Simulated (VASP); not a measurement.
# AlAs (F-43m) in VASP: notebook

AlAs is run at these levels: revPBE+D3(BJ), BLYP+D4; tasks: single point.

All numbers are computed with VASP 6.6.1; they aren't measurements. Logs are shortened: lines on timing, memory, paths and dates and some standing lists are left out, and cuts for length are marked.

## (1) The cell of the first run

It takes space group F-43m (No. 216, cubic). Conventional cell: a = 5.772 Å, b = 5.772 Å, c = 5.772 Å, α = 90.00°, β = 90.00°, γ = 90.00°. Within 3.3 Å of As (site symmetry -43m) lie 4 Al at 2.50 Å. Within 3.3 Å of Al (site symmetry -43m) lie 4 As at 2.50 Å.

## (2) Single point, revPBE+D3(BJ)

INCAR

```
PREC = Accurate ; ENCUT = 500
EDIFF = 1E-6 ; ISMEAR = -1
SIGMA = 0.05 ; LREAL = False
LASPH = True ; NELM = 120
ALGO = Normal ; ISIF = 2
LWAVE = False ; LCHARG = False
GGA = RE ; IVDW = 12
NBANDS = 11 ; GGA_COMPAT = False
```

KPOINTS

```
regular mesh
0
Gamma
  8 8 8
```

POSCAR

```
AlAs
1.0
    0.0000000000      2.8859121326      2.8859121326
    2.8859121326      0.0000000000      2.8859121326
    2.8859121326      2.8859121326      0.0000000000
As Al
1 1
Direct
    0.7500000000      0.7500000000      0.7500000000
    0.0000000000      0.0000000000      0.0000000000
```

Potentials or basis: VASP PAW PBE potentials, release 64 (As, Al).

Command:

```
> cat potpaw_PBE.64/As/POTCAR potpaw_PBE.64/Al/POTCAR > POTCAR
> mpirun -np 1 vasp_std > vasp.out
```

OUTCAR:

```text
PREC = Accurate
   ENCUT = 500
   EDIFF = 1E-6
   ISMEAR = -1
   LREAL = False
   LASPH = True
   NELM = 120
   ISIF = 2
   GGA = RE
   IVDW = 12
 IVDW          = 12

 ion  position               nearest neighbor table
   1  0.750  0.750  0.750-   2 2.50   2 2.50   2 2.50   2 2.50
   2  0.000  0.000  0.000-   1 2.50   1 2.50   1 2.50   1 2.50

  LATTYP: Found a face centered cubic cell.
 ALAT       =     5.7718242652

  Lattice vectors:

 A1 = (   0.0000000000,   2.8859121326,   2.8859121326)
 A2 = (   2.8859121326,   0.0000000000,   2.8859121326)
 A3 = (   2.8859121326,   2.8859121326,   0.0000000000)

Analysis of symmetry for initial positions (statically):
=====================================================================
 Subroutine PRICEL returns:
 Original cell was already a primitive cell.

 Routine SETGRP: Setting up the symmetry group for a
 face centered cubic supercell.

 Subroutine GETGRP returns: Found 24 space group operations
 (whereof 24 operations were pure point group operations)
 out of a pool of 48 trial point group operations.

The static configuration has the point symmetry T_d .

Analysis of symmetry for dynamics (positions and initial velocities):
=====================================================================
 Subroutine PRICEL returns:
 Original cell was already a primitive cell.

 Routine SETGRP: Setting up the symmetry group for a
 face centered cubic supercell.

 Subroutine GETGRP returns: Found 24 space group operations
 (whereof 24 operations were pure point group operations)
 out of a pool of 48 trial point group operations.

The dynamic configuration has the point symmetry T_d .

 Subroutine INISYM returns: Found 24 space group operations
 (whereof 24 operations are pure point group operations),
 and found     1 'primitive' translations

----------------------------------------------------------------------------------------

                                     Primitive cell

  volume of cell :      48.0706

  direct lattice vectors                    reciprocal lattice vectors
     0.000000000  2.885912133  2.885912133    -0.173255448  0.173255448  0.173255448
     2.885912133  0.000000000  2.885912133     0.173255448 -0.173255448  0.173255448
     2.885912133  2.885912133  0.000000000     0.173255448  0.173255448 -0.173255448

  length of vectors
     4.081296078  4.081296078  4.081296078     0.300087239  0.300087239  0.300087239

  position of ions in fractional coordinates (direct lattice)
     0.750000000  0.750000000  0.750000000
     0.000000000  0.000000000  0.000000000

  ion indices of the primitive-cell ions
   primitive index   ion index
                 1           1
                 2           2

----------------------------------------------------------------------------------------

 KPOINTS: regular mesh

Automatic generation of k-mesh.
 Grid dimensions read from file:
 generate k-points for:    8    8    8

 Generating k-lattice:

  Cartesian coordinates                     Fractional coordinates (reciprocal lattice)
    -0.021656931  0.021656931  0.021656931     0.125000000  0.000000000  0.000000000
     0.021656931 -0.021656931  0.021656931     0.000000000  0.125000000  0.000000000
     0.021656931  0.021656931 -0.021656931     0.000000000  0.000000000  0.125000000

  Length of vectors
     0.037510905  0.037510905  0.037510905

  Shift w.r.t. Gamma in fractional coordinates (k-lattice)
     0.000000000  0.000000000  0.000000000

 Subroutine IBZKPT returns following result:
 ===========================================

 Found     29 irreducible k-points:

 Following reciprocal coordinates:
            Coordinates               Weight
  0.000000  0.000000  0.000000      1.000000
  0.125000  0.000000  0.000000      8.000000
  0.250000  0.000000  0.000000      8.000000
  0.375000  0.000000  0.000000      8.000000
  0.500000  0.000000  0.000000      4.000000
  0.125000  0.125000  0.000000      6.000000
[... 16 lines left out ...]
  0.500000  0.250000  0.125000     48.000000
 -0.375000  0.250000  0.125000     24.000000
 [... further k-points ...]
   k-points           NKPTS =     29   k-points in BZ     NKDIM =     29   number of bands    NBANDS=     11
   number of dos      NEDOS =    301   number of ions     NIONS =      2
   total plane-waves  NPLWV =  27000
   dimension x,y,z NGX =    30 NGY =   30 NGZ =   30
   dimension x,y,z NGXF=    60 NGYF=   60 NGZF=   60
   ions per type =               1   1
   NGX,Y,Z   is equivalent  to a cutoff of  12.22, 12.22, 12.22 a.u.
   NGXF,Y,Z  is equivalent  to a cutoff of  24.44, 24.44, 24.44 a.u.
 SYSTEM =  unknown system
   PREC   = accura    normal or accurate (medium, high low for compatibility)
   ISTART =      0    job   : 0-new  1-cont  2-samecut
   ICHARG =      2    charge: 1-file 2-atom 10-const
   ISPIN  =      1    spin polarized calculation?
   LNONCOLLINEAR =      F non collinear calculations
   LSORBIT =      F    spin-orbit coupling
   LASPH  =      T    aspherical Exc in radial PAW
   ENCUT  =  500.0 eV  36.75 Ry    6.06 a.u.   7.44  7.44  7.44*2*pi/ulx,y,z
   NELM   =    120;   NELMIN=  2; NELMDL= -5     # of ELM steps
   EDIFF  = 0.1E-05   stopping-criterion for ELM
   LREAL  =      F    real-space projection
   EDIFFG = 0.1E-04   stopping-criterion for IOM
   NSW    =      0    number of steps for IOM
   IBRION =     -1    ionic relax: 0-MD 1-quasi-New 2-CG
   NFREE  =      0    steps in history (QN), initial steepest desc. (CG)
   ISIF   =      2    stress and relaxation
   ISYM   =      2    0-nonsym 1-usesym 2-fastsym
   POTIM  = 0.5000    time-step for ionic-motion
   TEBEG  =    0.0;   TEEND  =   0.0 temperature during run
   PSTRESS=    0.0 pullay stress
   NELECT =       8.0000    total number of electrons
   NUPDOWN=      -1.0000    fix difference up-down
   EMIN   =  10.00;   EMAX   =-10.00  energy-range for DOS
   EFERMI =   0.00;   METHOD = LEGACY
   ISMEAR =    -1;   SIGMA  =   0.05  broadening in eV -4-tet -1-fermi 0-gaus
   EFERMI_NEDOS =   21; number of points for ismear=-14 and -15
   IALGO  =     38    algorithm
   IMIX   =      4    mixing-type and parameters
     AMIX     =   0.40;   BMIX     =  1.00
     AMIX_MAG =   1.60;   BMIX_MAG =  1.00
  volume/ion in A,a.u.               =      24.04       162.20
  Fermi-wavevector in a.u.,A,eV,Ry     =   0.900489  1.701677 11.032697  0.810880
  Thomas-Fermi vector in A             =   2.023453
   LORBIT       =      0    0 simple, 1 ext, 2 COOP (PROOUT), +10 PAW based schemes
   GGA     = RE    functional components
   LHFCALC =     F    Hartree Fock is set to
   AEXX    =    0.0000 exact exchange contribution
   IVDW    =    12    specifies the selected vdW correction
   LEPSILON=     F    determine dielectric tensor
   LRPA    =     F    only Hartree local field effects (RPA)
 non-spin polarized calculation
  energy-cutoff  :      500.00
  volume of cell :       48.07
 maximum number of plane-waves:      1243
 NGX is ok and might be reduce to    30
   NGX = 15   NGY = 15   NGZ = 15

 number of electron       7.9999999 magnetization

 Free energy of the ion-electron system (eV)
  ---------------------------------------------------
  ext. energy  EPLUGINS =         0.00000000
  ---------------------------------------------------
  free energy    TOTEN  =        -8.90656027 eV

  energy without entropy =       -8.90656027  energy(sigma->0) =       -8.90656027

 E-fermi :   4.2757     XC(G=0):  -8.7232

 val. band max:        3.4725943434   @ k =   0.0000   0.0000   0.0000
 cond. band min:       5.0639314451   @ k =   0.5000   0.5000   0.0000
 fundamental gap:      1.5913371017
 Fermi energy:         4.2756852011

 k-point     1 :       0.0000    0.0000    0.0000
  band No.  band energies     occupation
      1      -8.0487      2.00000
      2       3.4726      2.00000
      3       3.4726      2.00000
      4       3.4726      2.00000
      5       5.1788      0.00000
      6       7.6837      0.00000
      7       7.6837      0.00000
      8       7.6837      0.00000
      9      12.2040      0.00000
     10      12.3521      0.00000
     11      12.3521      0.00000

 k-point     2 :       0.1250    0.0000    0.0000
  band No.  band energies     occupation
      1      -7.9072      2.00000
      2       2.0694      2.00000
      3       3.3213      2.00000
      4       3.3213      2.00000
      5       5.9899      0.00000
      6       7.9506      0.00000
      7       7.9506      0.00000
      8       8.0305      0.00000
      9      11.8009      0.00000
     10      11.8009      0.00000
     11      12.9050      0.00000

 k-point     3 :       0.2500    0.0000    0.0000
  band No.  band energies     occupation
      1      -7.5171      2.00000
      2       0.2125      2.00000
      3       3.0203      2.00000
      4       3.0203      2.00000
      5       5.9144      0.00000
      6       8.2968      0.00000
      7       8.2968      0.00000
      8       9.6554      0.00000
      9      11.6959      0.00000
     10      11.6959      0.00000
     11      12.8143      0.00000

 k-point     4 :       0.3750    0.0000    0.0000
  band No.  band energies     occupation
      1      -7.0201      2.00000
      2      -1.2355      2.00000
      3       2.7782      2.00000
      4       2.7782      2.00000
      5       5.5996      0.00000
      6       8.2280      0.00000
      7       8.2280      0.00000
      8      11.0669      0.00000
      9      12.9066      0.00000
     10      12.9066      0.00000
     11      12.9691      0.00000

 k-point     5 :       0.5000    0.0000    0.0000
  band No.  band energies     occupation
      1      -6.7600      2.00000
      2      -1.8212      2.00000
      3       2.6899      2.00000
      4       2.6899      2.00000
      5       5.4764      0.00000
      6       8.1303      0.00000
      7       8.1303      0.00000
      8      11.2076      0.00000
      9      14.3227      0.00000
     10      14.7852      0.00000
     11      14.7852      0.00000
[... 211 lines left out ...]
 k-point    21 :       0.5000    0.5000    0.0000
  band No.  band energies     occupation
      1      -6.2634      2.00000
      2      -1.7363      2.00000
      3       1.4328      2.00000
      4       1.4328      2.00000
      5       5.0639      0.00000
      6       5.8205      0.00000
      7      13.4062      0.00000
      8      13.4062      0.00000
      9      14.7301      0.00000
     10      15.7121      0.00000
     11      15.7121      0.00000

 k-point    22 :       0.3750    0.2500    0.1250
  band No.  band energies     occupation
      1      -7.1923      2.00000
      2      -0.1780      2.00000
      3       1.6526      2.00000
      4       2.5549      2.00000
      5       7.0459      0.00000
      6       7.5145      0.00000
      7       8.7695      0.00000
      8       9.8146      0.00000
      9      11.4525      0.00000
     10      13.6768      0.00000
     11      15.1830      0.00000

 k-point    23 :       0.5000    0.2500    0.1250
  band No.  band energies     occupation
      1      -6.7477      2.00000
      2      -1.1182      2.00000
      3       1.0954      2.00000
      4       2.2027      2.00000
      5       7.0754      0.00000
      6       7.8583      0.00000
      7       9.1459      0.00000
      8      10.1792      0.00000
      9      12.5682      0.00000
     10      13.7805      0.00000
     11      15.4190      0.00000

 k-point    24 :      -0.3750    0.2500    0.1250
  band No.  band energies     occupation
      1      -6.5223      2.00000
      2      -1.5543      2.00000
      3       0.9464      2.00000
      4       2.0339      2.00000
      5       7.0396      0.00000
      6       7.7139      0.00000
      7       9.9499      0.00000
      8      10.9305      0.00000
      9      11.6520      0.00000
     10      14.2785      0.00000
     11      15.4991      0.00000

 [... further k-points ...]

------------------------ aborting loop because EDIFF is reached ----------------------------------------

 Edisp (eV)   -1.14622

 E8    (eV) :    -0.8035

  FORCE on cell =-STRESS in cart. coord.  units (eV):
  Direction    XX          YY          ZZ          XY          YZ          ZX
  --------------------------------------------------------------------------------------
  -------------------------------------------------------------------------------------
  Total      -1.39103    -1.39103    -1.39103    -0.00000     0.00000     0.00000
  in kB     -46.36260   -46.36260   -46.36260    -0.00000     0.00000     0.00000
  external pressure =      -46.36 kB  Pullay stress =        0.00 kB

 VOLUME and BASIS-vectors are now :
 -----------------------------------------------------------------------------
  energy-cutoff  :      500.00
  volume of cell :       48.07
      direct lattice vectors                 reciprocal lattice vectors
     0.000000000  2.885912133  2.885912133    -0.173255448  0.173255448  0.173255448
     2.885912133  0.000000000  2.885912133     0.173255448 -0.173255448  0.173255448
     2.885912133  2.885912133  0.000000000     0.173255448  0.173255448 -0.173255448

 POSITION                                       TOTAL-FORCE (eV/Angst)
 -----------------------------------------------------------------------------------
      4.32887      4.32887      4.32887         0.000000      0.000000      0.000000
      0.00000      0.00000      0.00000        -0.000000     -0.000000     -0.000000
 -----------------------------------------------------------------------------------
    total drift:                               -0.000000     -0.000000     -0.000000

  FREE ENERGIE OF THE ION-ELECTRON SYSTEM (eV)
  ---------------------------------------------------
  free  energy   TOTEN  =       -10.0527822118 eV

  energy  without entropy=      -10.0527822088  energy(sigma->0) =      -10.05278221
```

Wall time 24 s (1 thread of Intel Xeon 8259CL, shared host); peak memory 0.18 GiB.

What came out:

```
Free energy                : -10.0528 eV
Pressure                   : -4.6 GPa
Band gap on the k mesh     : 1.59 eV (least direct gap 1.71 eV)
Dispersion energy per atom : -0.573 eV
```

Levels at points of the mesh, in eV from the valence-band top:
| k point | band 1 | band 2 | band 3 | band 4 | band 5 | band 6 | band 7 | band 8 |
| --- | --- | --- | --- | --- | --- | --- | --- | --- |
| (0.00, 0.00, 0.00) | -11.52 | 0.00 | 0.00 | 0.00 | 1.71 | 4.21 | 4.21 | 4.21 |
| (0.50, 0.00, 0.00) | -10.23 | -5.29 | -0.78 | -0.78 | 2.00 | 4.66 | 4.66 | 7.73 |
| (0.50, 0.50, 0.00) | -9.74 | -5.21 | -2.04 | -2.04 | 1.59 | 2.35 | 9.93 | 9.93 |

Caveat: the cell stands under tension; the PAW data sets were made with another functional, which shifts forces and pressure a little.

(Part 1 of 2 ends here.)
